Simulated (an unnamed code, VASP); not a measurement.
## Two plane-wave programs on AlAs

```
Al As
1.0
     0.00000    2.83731    2.83731
     2.83731    0.00000    2.83731
     2.83731    2.83731    0.00000
Al As
1 1
Direct
  0.00000 0.00000 0.00000
  0.25000 0.25000 0.25000
```

Alike in both runs: functional PBEsol; k mesh 10 × 10 × 10; occupations gaussian, width 0.02 eV; no spin polarisation.

The unnamed code relaxed the structure, and its values are those at the end. VASP's run is a single point on that final structure, the one shown.

|  | VASP | unnamed code |
| --- | --- | --- |
| version | VASP 6.6.1 | unnamed code |
| potentials or method | VASP PAW PBE potentials, release 64 (Al, As) | scalar-relativistic, plane waves, PAW |
| plane-wave cutoff (eV) | 500 | 420 |
| valence electrons in the cell | 8 | 18 |

```csv
,VASP,unnamed code,unnamed code less VASP
gap on the k mesh at the Fermi level (eV),1.33,1.34,+0.011
least direct gap on the mesh (eV),1.92,1.91,-0.017
pressure (GPa),0.3,0.0,-0.27
```

VASP's potentials were made for PBE, not for PBEsol. VASP's potentials hold 8 valence electrons a cell and the unnamed code's 18, so a difference there can come from the potentials and not from the codes.

How long it took:

- unnamed code: 8.4 s of wall time on 4 threads of an AMD EPYC (Zen 3), started by `dft run input.yaml --threads 4 --pin off --max-ram 8192MiB --backend cpu --events-out ev --progress --plain --runs-dir out`.

Each time is that of a single run on a host shared with other jobs, which can slow it. The unnamed code's time covers its whole relaxation, of 4 steps. The unnamed code was a development build.
